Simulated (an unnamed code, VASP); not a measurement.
## CdTe: VASP beside the unnamed code

```
Cd Te
1.0
     0.02057    3.32211    3.29868
     3.32211    0.02057    3.29868
     3.34269    3.34269    0.00000
Cd Te
1 1
Cartesian
  0.0000 0.0000 0.0075
  1.6713 1.6713 1.6418
```

Change from the starting cell: strained cell.

Alike in both runs: functional PBE; k mesh 8 × 8 × 8; occupations gaussian, width 0.02 eV; no spin polarisation.

The unnamed code relaxed the structure, and its values are those at the end. VASP's run is a single point on that final structure, the one shown.

|  | VASP | unnamed code |
| --- | --- | --- |
| version | VASP 6.6.1 | unnamed code |
| potentials or method | VASP PAW PBE potentials, release 64 (Cd, Te), cutoff 500 eV | scalar-relativistic, plane waves, PAW |
| valence electrons in the cell | 18 | 36 |

VASP gave:

| Property | Result |
| --- | --- |
| gap on the k mesh at the Fermi level (eV) | 0.55 |
| least direct gap on the mesh (eV) | 0.55 |
| pressure (GPa) | -0.1 |

**Question.** Which values does the unnamed code return?

**Answer.** gap on the k mesh at the Fermi level (eV): 0.55; least direct gap on the mesh (eV): 0.55; pressure (GPa): -0.2.

VASP's potentials hold 18 valence electrons a cell and the unnamed code's 36, so a difference there can come from the potentials and not from the codes. The unnamed code's warnings: stress scf threshold loose.

Spin-orbit coupling is off throughout.

How long it took:

|  | VASP | unnamed code |
| --- | --- | --- |
| wall time | not given | 6.6 s |
| run on | 1 core | 4 threads |
| processor | Intel Xeon 8259CL | Intel Xeon Platinum 8259CL (Skylake/Cascade Lake) |
| launch command | `mpirun -np 1 vasp_std > vasp.out` | `dft run input.yaml --threads 4 --pin off --max-ram 8192MiB --backend cpu --events-out ev --progress --plain --runs-dir out` |

Each time is that of a single run on a host shared with other jobs, which can slow it. The unnamed code's time covers its whole relaxation, of 2 steps. The unnamed code was a development build. These times show the scale of the cost.
